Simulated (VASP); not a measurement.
Write the native input for VASP 6.6.1 that does the following.

| Property | Result |
| --- | --- |
| Task | single point |
| Functional | PBE |
| Potentials or basis | VASP PAW PBE potentials, release 64 (Zr_sv) |
| Cutoff | 400 eV |
| k mesh | 15 × 15 × 1 |
| Occupations | fermi-dirac, width 0.08 eV |
| Spin | no spin polarisation |
| Dipole correction | no |
| Further INCAR settings | ALGO = Normal; EDIFF = 1e-06; NBANDS = 32; NELMDL = -8 |

The structure of Zr lies in POSCAR:

```
Zr
1.0
    3.2310992950      0.0000000000      0.0000000000
   -1.6155496475      2.7982140717      0.0000000000
    0.0000000000      0.0000000000     23.7627000000
Zr
4
Direct
    0.8333333333      0.1666666667      0.3411310215
    0.1666666667      0.8333333333      0.4433785578
    0.8333333333      0.1666666667      0.5566214488
    0.1666666667      0.8333333333      0.6588689719
```

The input as run:

INCAR

```
SYSTEM = Zr
  ALGO = Normal
  EDIFF = 1E-6
  ENCUT = 400
  GGA = PE
  GGA_COMPAT = .FALSE.
  ISIF = 2
  ISMEAR = -1
  LASPH = .TRUE.
  LCHARG = .FALSE.
  LREAL = .FALSE.
  LWAVE = .FALSE.
  NBANDS = 32
  NELM = 120
  NELMDL = -8
  PREC = Accurate
  SIGMA = 0.08
```

KPOINTS

```
k-points
0
G
  15 15 1
  0 0 0
```

Potentials or basis: VASP PAW PBE potentials, release 64 (Zr_sv).

The run is started by

```console
$ cat potpaw_PBE.64/Zr_sv/POTCAR > POTCAR
$ mpirun -np 1 vasp_std > vasp.out
```

It gave:

| Item | Value |
| --- | --- |
| Largest force | 0.010 eV/Å |
| Band gap on the k mesh | zero (bands 24 and 25 overlap by 1.30 eV) |

Caveat: there is no dipole correction, which matters where the two faces differ.

Run time: 3.5 min on 1 thread of Intel Xeon 8481C, on a shared host, peak memory 0.34 GiB.
